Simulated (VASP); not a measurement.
Input of a VASP 6.6.1 run:

INCAR

```
ALGO = Normal
DIPOL = 0.5 0.5 0.307
EDIFF = 1E-6
ENCUT = 400
GGA = PE
GGA_COMPAT = False
IDIPOL = 3
ISIF = 2
ISMEAR = 0
IVDW = 12
LASPH = True
LCHARG = False
LDIPOL = True
LREAL = False
LWAVE = False
NBANDS = 21
NELM = 120
NELMDL = -8
PREC = Accurate
SIGMA = 0.05
```

KPOINTS

```
k-points
0
Gamma
  6 6 1
```

Contents of POSCAR:

```
CdTeHCl
1.0
    4.6795476115      0.0000000000      0.0000000000
   -2.3397738057      4.0526071098      0.0000000000
    0.0000000000      0.0000000000     18.5299487558
Cd Te Cl H
1 1 1 1
Direct
    0.3333333333      0.6666666667      0.2444663402
    0.6666666667      0.3333333333      0.2158667600
    0.2338001129      0.6169001702      0.3847797341
   -0.2338001129      0.3830998298      0.3847797341
```

Potentials or basis: VASP PAW PBE potentials, release 64 (Cd, Te, Cl, H).

Launch:

```console
$ cat potpaw_PBE.64/Cd/POTCAR potpaw_PBE.64/Te/POTCAR potpaw_PBE.64/Cl/POTCAR potpaw_PBE.64/H/POTCAR > POTCAR
$ mpirun -np 1 vasp_std > vasp.out
```

(1) What does it give for the band gap on the k mesh?

(2) Estimate the dispersion energy per atom.

(3) Estimate the largest force.

Answers

(1) 0.38 eV.

(2) -0.135 eV.

(3) 2.687 eV/Å.

Caveat: semilocal functionals underestimate gaps, and a narrow one can read as zero; spin-orbit coupling is left out, which moves the levels of the heavy elements.

Run time: the PBE+D3(BJ) single point behind this (4 atoms in its input) took 3.1 min (wall time) on one MPI rank of Intel Xeon 8481C. The host was shared with other jobs, which can slow a run.
